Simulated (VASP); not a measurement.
# Mg (P6_3/mmc) in VASP: single point with r2SCAN

Aim: the single point of Mg with r2SCAN.

Program: VASP 6.6.1. These are calculated values, not measurements. Logs are shortened: lines on timing, memory, paths and dates and some standing lists are left out, and cuts for length are marked.

## 1. The cell of the first run

Symmetry: P6_3/mmc, No. 194, hexagonal system. The conventional cell has a = 3.189 Å, b = 3.189 Å, c = 5.109 Å, α = 90.00°, β = 90.00°, γ = 120.00°. Mg (site symmetry -6m2) has 12 Mg at 3.15 to 3.19 Å within 4.1 Å.

## 2. Single point, r2SCAN

POSCAR reads:

```
Mg
1.0
    3.1892283725      0.0000000000      0.0000000000
   -1.5946141862      2.7619527890      0.0000000000
    0.0000000000      0.0000000000      5.1088791883
Mg
2
Direct
    0.3333333333      0.6666666667      0.2500000000
    0.6666666667      0.3333333333      0.7500000000
```

INCAR.step1 reads:

```
  PREC = Accurate
  ENCUT = 660
  ISMEAR = 0
  SIGMA = 0.1
  LREAL = F
  LASPH = T
  NELM = 120
  NBANDS = 9
  GGA = PE
  ALGO = Normal
  EDIFF = 1E-5
  LWAVE = T
  LCHARG = F
  GGA_COMPAT = F
```

INCAR.step2 reads:

```
  PREC = Accurate
  ENCUT = 660
  EDIFF = 1E-6
  ISMEAR = 0
  SIGMA = 0.1
  LREAL = F
  LASPH = T
  NELM = 120
  ALGO = Normal
  ISIF = 2
  LWAVE = F
  LCHARG = F
  METAGGA = R2SCAN
  LMIXTAU = T
  NBANDS = 9
  ISTART = 1
  GGA_COMPAT = F
```

KPOINTS reads:

```
Automatic mesh
0
Gamma
  15 15 8
```

Potentials or basis: VASP PAW PBE potentials, release 64 (Mg).

On the command line:

```console
cat potpaw_PBE.64/Mg/POTCAR > POTCAR
cp INCAR.step1 INCAR
mpirun -np 1 vasp_std > vasp.out
cp INCAR.step2 INCAR
mpirun -np 1 vasp_std > vasp.out
```

OUTCAR:

```text
PREC = Accurate
   ENCUT = 660
   EDIFF = 1E-6
   ISMEAR = 0
   LREAL = F
   LASPH = T
   NELM = 120
   ISIF = 2
   METAGGA = R2SCAN
   ISTART = 1

 ion  position               nearest neighbor table
   1  0.333  0.667  0.250-   2 3.15   2 3.15   2 3.15   2 3.15   2 3.15   2 3.15
   2  0.667  0.333  0.750-   1 3.15   1 3.15   1 3.15   1 3.15   1 3.15   1 3.15

  LATTYP: Found a hexagonal cell.
 ALAT       =     3.1892283725
 C/A-ratio  =     1.6019170130

  Lattice vectors:

 A1 = (   3.1892283725,   0.0000000000,   0.0000000000)
 A2 = (  -1.5946141862,   2.7619527890,   0.0000000000)
 A3 = (   0.0000000000,   0.0000000000,   5.1088791883)

Analysis of symmetry for initial positions (statically):
=====================================================================
 Subroutine PRICEL returns:
 Original cell was already a primitive cell.

 Routine SETGRP: Setting up the symmetry group for a
 hexagonal supercell.

 Subroutine GETGRP returns: Found 24 space group operations
 (whereof 12 operations were pure point group operations)
 out of a pool of 24 trial point group operations.

The static configuration has the point symmetry D_3d.
 The point group associated with its full space group is D_6h.

Analysis of symmetry for dynamics (positions and initial velocities):
=====================================================================
 Subroutine PRICEL returns:
 Original cell was already a primitive cell.

 Routine SETGRP: Setting up the symmetry group for a
 hexagonal supercell.

 Subroutine GETGRP returns: Found 24 space group operations
 (whereof 12 operations were pure point group operations)
 out of a pool of 24 trial point group operations.

The dynamic configuration has the point symmetry D_3d.
 The point group associated with its full space group is D_6h.

 Subroutine INISYM returns: Found 24 space group operations
 (whereof 12 operations are pure point group operations),
 and found     1 'primitive' translations

----------------------------------------------------------------------------------------

                                     Primitive cell

  volume of cell :      45.0016

  direct lattice vectors                    reciprocal lattice vectors
     3.189228373  0.000000000  0.000000000     0.313555470  0.181031335  0.000000000
[... 88 lines left out ...]
   EDIFFG = 0.1E-04   stopping-criterion for IOM
   NSW    =      0    number of steps for IOM
   IBRION =     -1    ionic relax: 0-MD 1-quasi-New 2-CG
   NFREE  =      0    steps in history (QN), initial steepest desc. (CG)
   ISIF   =      2    stress and relaxation
   ISYM   =      2    0-nonsym 1-usesym 2-fastsym
   POTIM  = 0.5000    time-step for ionic-motion
   TEBEG  =    0.0;   TEEND  =   0.0 temperature during run
   PSTRESS=    0.0 pullay stress
   NELECT =       4.0000    total number of electrons
   NUPDOWN=      -1.0000    fix difference up-down
   EMIN   =  10.00;   EMAX   =-10.00  energy-range for DOS
   EFERMI =   0.00;   METHOD = LEGACY
   ISMEAR =     0;   SIGMA  =   0.10  broadening in eV -4-tet -1-fermi 0-gaus
   EFERMI_NEDOS =   21; number of points for ismear=-14 and -15
   IALGO  =     38    algorithm
   IMIX   =      4    mixing-type and parameters
     AMIX     =   0.40;   BMIX     =  1.00
     AMIX_MAG =   1.60;   BMIX_MAG =  1.00
  volume/ion in A,a.u.               =      22.50       151.84
  Fermi-wavevector in a.u.,A,eV,Ry     =   0.730610  1.380653  7.262669  0.533791
  Thomas-Fermi vector in A             =   1.822622
   LORBIT       =      0    0 simple, 1 ext, 2 COOP (PROOUT), +10 PAW based schemes
   METAGGA = R2SCAN    functional components
   LHFCALC =     F    Hartree Fock is set to
   AEXX    =    0.0000 exact exchange contribution
   IVDW    =     0    specifies the selected vdW correction
   LEPSILON=     F    determine dielectric tensor
   LRPA    =     F    only Hartree local field effects (RPA)
 non-spin polarized calculation
 Gauss-broadening in eV      SIGMA  =   0.10
  energy-cutoff  :      660.00
  volume of cell :       45.00
 maximum number of plane-waves:      1763
 NGX is ok and might be reduce to    28

 number of electron       4.0000000 magnetization

 Free energy of the ion-electron system (eV)
  ---------------------------------------------------
  ext. energy  EPLUGINS =         0.00000000
  ---------------------------------------------------
  free energy    TOTEN  =        -8.30034666 eV

  energy without entropy =       -8.29649184  energy(sigma->0) =       -8.29841925

 E-fermi :   2.7510     XC(G=0):  -9.1037

 val. band max:        2.7350194076   @ k =   0.3333   0.1333   0.0000
 cond. band min:       2.7940548213   @ k =   0.2000   0.0667   0.0000
 fundamental gap:      0.0590354137
 Fermi energy:         2.7510479387

 k-point     1 :       0.0000    0.0000    0.0000
  band No.  band energies     occupation
      1      -4.7260      2.00000
      2       0.8910      2.00000
      3       1.6869      2.00000
      4      14.4218      0.00000
      5      14.4218      0.00000
      6      14.5866      0.00000
      7      14.5866      0.00000
      8      15.5297      0.00000
      9      17.2544      0.00000
[... 265 lines left out ...]
 k-point    24 :       0.4000    0.2000    0.0000
  band No.  band energies     occupation
      1       0.9046      2.00000
      2       1.0736      2.00000
      3       4.7121      0.00000
      4       6.1874      0.00000
      5       6.5067      0.00000
      6       6.9857      0.00000
      7       8.7369      0.00000
      8      10.3115      0.00000
      9      11.8514      0.00000

 [... further k-points ...]

------------------------ aborting loop because EDIFF is reached ----------------------------------------

  FORCE on cell =-STRESS in cart. coord.  units (eV):
  Direction    XX          YY          ZZ          XY          YZ          ZX
  --------------------------------------------------------------------------------------
  -------------------------------------------------------------------------------------
  Total       -0.0390228     -0.0390228     -0.0763929     -0.0000000      0.0000000     -0.0000000
  in kB       -1.3893158     -1.3893158     -2.7197946     -0.0000000      0.0000000     -0.0000000
  external PRESSURE =      -1.8328087 kB  Pullay stress =       0.0000000 kB

 VOLUME and BASIS-vectors are now :
 -----------------------------------------------------------------------------
  energy-cutoff  :      660.00
  volume of cell :       45.00
      direct lattice vectors                 reciprocal lattice vectors
     3.189228373  0.000000000  0.000000000     0.313555470  0.181031335  0.000000000
    -1.594614186  2.761952789  0.000000000     0.000000000  0.362062670  0.000000000
     0.000000000  0.000000000  5.108879188     0.000000000  0.000000000  0.195737649

 POSITION                                       TOTAL-FORCE (eV/Angst)
 -----------------------------------------------------------------------------------
     -0.00000      1.84130      1.27722         0.000000     -0.000000      0.000000
      1.59461      0.92065      3.83166        -0.000000      0.000000      0.000000
 -----------------------------------------------------------------------------------
    total drift:                               -0.000000      0.000000     -0.000000

  FREE ENERGIE OF THE ION-ELECTRON SYSTEM (eV)
  ---------------------------------------------------
  free  energy   TOTEN  =        -8.3003466629 eV

  energy  without entropy=       -8.2964918356  energy(sigma->0) =       -8.29841925
```

OUTCAR.step1:

```text
PREC = Accurate
   ENCUT = 660
   ISMEAR = 0
   LREAL = F
   LASPH = T
[... 512 lines left out ...]
 -----------------------------------------------------------------------------------
     -0.00000      1.84130      1.27722         0.000000      0.000000      0.000000
      1.59461      0.92065      3.83166        -0.000000     -0.000000      0.000000
 -----------------------------------------------------------------------------------
    total drift:                               -0.000000      0.000000     -0.000000

  FREE ENERGIE OF THE ION-ELECTRON SYSTEM (eV)
  ---------------------------------------------------
  free  energy   TOTEN  =        -3.0138432463 eV

  energy  without entropy=       -3.0090924227  energy(sigma->0) =       -3.01146783
```

OSZICAR.step1:

```text
N       E                     dE             d eps       ncg     rms          rms(c)
DAV:   1     0.132749731006E+00    0.13275E+00   -0.14150E+03  2430   0.371E+02
DAV:   2    -0.298143032149E+01   -0.31142E+01   -0.30416E+01  3212   0.298E+01
DAV:   3    -0.302741276466E+01   -0.45982E-01   -0.45328E-01  3126   0.299E+00
DAV:   4    -0.302756941768E+01   -0.15665E-03   -0.15664E-03  3175   0.170E-01
DAV:   5    -0.302757008891E+01   -0.67123E-06   -0.67131E-06  3064   0.101E-02    0.961E-01
DAV:   6    -0.302131603284E+01    0.62541E-02   -0.55995E-04  2859   0.194E-01    0.615E-01
DAV:   7    -0.301383278189E+01    0.74833E-02   -0.21662E-03  2556   0.337E-01    0.337E-02
DAV:   8    -0.301384436437E+01   -0.11582E-04   -0.15112E-05  3415   0.241E-02    0.759E-03
DAV:   9    -0.301384324630E+01    0.11181E-05   -0.11956E-06  1469   0.535E-03
   1 F= -.30138432E+01 E0= -.30114678E+01  d E =-.475082E-02
```

It took 5.8 min on 1 thread of Intel Xeon 8481C, shared host; peak memory 0.24 GiB.

What came out:

```yaml
Free_energy: -8.3003 eV
Pressure: -0.2 GPa
Band_gap_on_the_k_mesh: zero (bands 2 and 3 overlap by 1.98 eV)
```

Stress tensor (GPa, compression positive):
```
-0.14  0.00  0.00
 0.00 -0.14  0.00
 0.00  0.00 -0.27
```

Caveat: the PAW data sets were made with another functional, which shifts forces and pressure a little.

The gap in the log of VASP goes by the Fermi energy; the results here count the filled bands.